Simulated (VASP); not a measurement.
Write the native input for VASP 6.6.1 that does the following.

* Task: single point
* Functional: LDA
* Potentials or basis: VASP PAW LDA potentials, release 64 (Sn_d, O)
* Cutoff: 520 eV
* k mesh: 6 × 6 × 8
* Occupations: gaussian, width 0.05 eV
* Spin: no spin polarisation
* Dipole correction: no
* Further INCAR settings: ALGO = Normal; EDIFF = 1e-07; NBANDS = 35

The structure of SnO2 lies in POSCAR:

```
SnO2
1.0
    4.7212714761      0.0000000000      0.0000000000
    0.0000000000      4.7242464798      0.0000000000
    0.0000000000      0.0000000000      3.1900193999
Sn O
2 4
Direct
    0.5000000000      0.5000000000      0.5000000000
    0.0000000000      0.0000000000      0.0000000000
    0.2831014065      0.2841207044     -0.0940433152
    0.8055669685      0.1934278808      0.5000000000
    0.1944330315      0.8065721192      0.5000000000
    0.6944330315      0.6934278808      0.0000000000
```

This cell differs from its parent crystal: atom 3 (O) moved by (-0.150, -0.300) A along [1 1 0] and z.

One way to write it, as run:

INCAR

```
PREC     = Accurate       # precision mode
ENCUT    = 520            # plane-wave cutoff, eV
EDIFF    = 1E-7           # SCF threshold, eV
ISMEAR   = 0              # smearing method
SIGMA    = 0.05           # smearing width, eV
LREAL    = F              # projectors in reciprocal space
LASPH    = T              # aspherical terms in the spheres
NELM     = 80             # most SCF steps
ALGO     = Normal         # electronic algorithm
ISIF     = 2              # what is computed and relaxed
LWAVE    = F              # write WAVECAR
LCHARG   = F              # write CHGCAR
NBANDS   = 35             # bands
```

KPOINTS

```
regular mesh
0
Gamma
  6 6 8
```

Potentials or basis: VASP PAW LDA potentials, release 64 (Sn_d, O).

Run with:

```console
$ cat potpaw_LDA.64/Sn_d/POTCAR potpaw_LDA.64/O/POTCAR > POTCAR
$ mpirun -np 1 vasp_std > vasp.out
```

Results of the run:

The pressure is 3.9 GPa, the largest force is 3.319 eV/Å and the band gap on the k mesh is 1.00 eV.

Caveat: the cell differs from its parent crystal (atom 3 (O) moved by (-0.150, -0.300) A along [1 1 0] and z); the cell stands under pressure; spin-orbit coupling is left out, which moves the levels of the heavy elements; forces of over 1 eV/Å act on the atoms, so gaps and moduli don't describe the material at rest.

Wall time 4.4 min on 1 thread of Intel(R) Xeon(R) Platinum 8488C (Sapphire Rapids) (shared host), peak memory 0.36 GiB.
